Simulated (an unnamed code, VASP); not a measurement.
Two plane-wave programs on Mo

```xyz
1
Lattice="-1.5557 1.5557 1.5557 1.5557 -1.5557 1.5557 1.5557 1.5557 -1.5557" Properties=species:S:1:pos:R:3 pbc="T T T"
Mo    0.0000    0.0000    0.0000
```

Alike in both runs: task single point; functional LDA; k mesh 36 × 36 × 36; no spin polarisation.

|  | VASP | unnamed code |
| --- | --- | --- |
| version | VASP 6.6.1 | unnamed code |
| potentials or method | VASP PAW LDA potentials, release 64 (Mo_sv) | plane-wave PAW, scalar-relativistic |
| plane-wave cutoff (eV) | 520 | 420 |
| occupations | methfessel-paxton of order 1, width 0.1 eV | cold, width 0.1 eV |
| valence electrons in the cell | 14 | 14 |

The unnamed code gave:

| Item | Value |
| --- | --- |
| pressure (GPa) | 0.0 |

Question: Which values does VASP return?

Answer: Pressure (GPa): 1.2.

LDA's correlation is that of Perdew and Zunger in VASP and of Perdew and Wang (1992) in the unnamed code.

Time and hardware:

|  | VASP | unnamed code |
| --- | --- | --- |
| wall time | not given | 4.1 s |
| run on | 1 core | 4 threads |
| processor | Intel Xeon 6975P-C (Granite Rapids) | Intel Xeon at 2.7 GHz |
| launch command | `mpirun -np 1 vasp_std > vasp.out` | `dft run input.yaml --threads 4 --pin off --max-ram 10240MiB --backend cpu --events-out ev --progress --plain --runs-dir out` |

Each time is that of a single run on a host shared with other jobs, which can slow it. A time includes anything else that the run computed. The unnamed code was a development build.
